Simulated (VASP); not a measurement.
Runs of VASP 6.6.1 on BN. The structure is that of space group F-43m (No. 216), or close to it. The cells are those of the table. 

```tsv
task	cell	gap on the mesh (eV)	pressure (GPa)
single point	a = 2.511 Å, angles 60.0°, 2 atoms	4.51	25.7
relaxation of cell and atoms	relaxed from a = 2.556 Å, angles 60.0°, 2 atoms	4.45	0.0
single point	a = 2.638 Å, angles 60.0°, 2 atoms	(c)	-27.6
single point	a = 2.563 Å, angles 60.0°, 2 atoms	4.45	-0.2
single point	a = 2.589 Å, angles 60.0°, 2 atoms	4.42	(a)
single point	a = 2.484 Å, angles 60.0°, 2 atoms	4.55	(b)
```

Alike in all rows: level PBE; potentials or basis VASP PAW PBE potentials, release 64 (B, N); no spin polarisation; k mesh 12 × 12 × 12; cutoff (eV) 600.

Task: Estimate the missing entries.

Result: (a) -10.6; (b) 41.7; (c) 4.35.

Caveats: the cell stands under pressure (at least some runs); the cell stands under tension (at least some runs).

A k mesh can miss the band edges.

Wall-clock times with 2 atoms in the input: PBE single point (5 runs), 5.7 to 11 s each; PBE cell relaxation, 13 s. They ran on one MPI rank of Intel Xeon (Emerald Rapids) or Intel Xeon 8481C. This isn't a like-for-like benchmark. The hosts were shared, so the times are rough.
